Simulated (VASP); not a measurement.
## SiO: relaxation of cell and atoms with PBE

SiO:

```
CELL_PARAMETERS angstrom
0.00000 2.26378 2.26378
2.26378 0.00000 2.26378
2.26378 2.26378 0.00000
ATOMIC_POSITIONS crystal
Si 0.75000 0.75000 0.75000
O 0.00000 0.00000 0.00000
```

The cell was generated, and may not be a known phase.

```yaml
Program: VASP 6.6.1
Task: relaxation of cell and atoms
Functional: PBE
Potentials_or_basis: VASP PAW PBE potentials, release 64 (Si, O)
Cutoff: 600 eV
k_mesh: 6 × 6 × 6
Occupations: gaussian, width 0.1 eV
Spin: no spin polarisation
Dipole_correction: no
Further_INCAR_settings: ALGO = Normal; EDIFF = 1e-06; IBRION = 2; EDIFFG = -0.04; NSW = 90; ISIF = 3
```

```json
{
  "Relaxed volume": "14.23 Å³/atom",
  "Relaxed cell": "a = 3.427 Å, b = 3.427 Å, c = 3.427 Å, α = 60.00°, β = 60.00°, γ = 60.00°",
  "Space group after relaxing (to 0.1 Å)": "F-43m (No. 216)",
  "Energy gained by relaxing": "130.7 meV/atom",
  "Ionic steps": "4",
  "Pressure after relaxing": "0.4 GPa",
  "Band gap on the k mesh": "0.02 eV (least direct gap 0.43 eV)"
}
```

The path:
```
step  energy change (eV)  largest force (eV/Å)  pressure (GPa)  volume (Å³)
   1              0.0000                0.0000           14.50        23.20
   2             -0.2408                0.0000            4.27        26.91
   3             -0.2587                0.0000            1.34        27.95
   4             -0.2614                0.0000            0.40        28.46
```

Final structure:
```xyz
2
Lattice="0.0000 2.4232 2.4232 2.4232 0.0000 2.4232 2.4232 2.4232 0.0000" Properties=species:S:1:pos:R:3 pbc="T T T"
Si    3.6349    3.6349    3.6349
O     2.4232    4.8465    2.4232
```

Levels at points of the mesh, in eV from the valence-band top:
| k point | band 3 | band 4 | band 5 | band 6 | band 7 | band 8 |
| --- | --- | --- | --- | --- | --- | --- |
| (0.00, 0.00, 0.00) | -5.29 | -5.29 | -5.29 | 3.81 | 3.81 | 3.81 |
| (0.50, 0.00, 0.00) | -5.71 | -5.71 | -2.30 | 2.08 | 4.00 | 4.00 |
| (0.50, 0.50, 0.00) | -6.54 | -6.54 | -1.36 | 0.02 | 5.55 | 5.55 |

Run time: 9.6 s on 1 thread of AMD EPYC 9R45 96-Core Processor (Zen 5), with other jobs on the host, peak memory 0.12 GiB.

Caveat: the volume moved by over 15 % at a fixed basis, so the end points are rough; the smearing spreads over this small gap. A k mesh can miss the band edges.
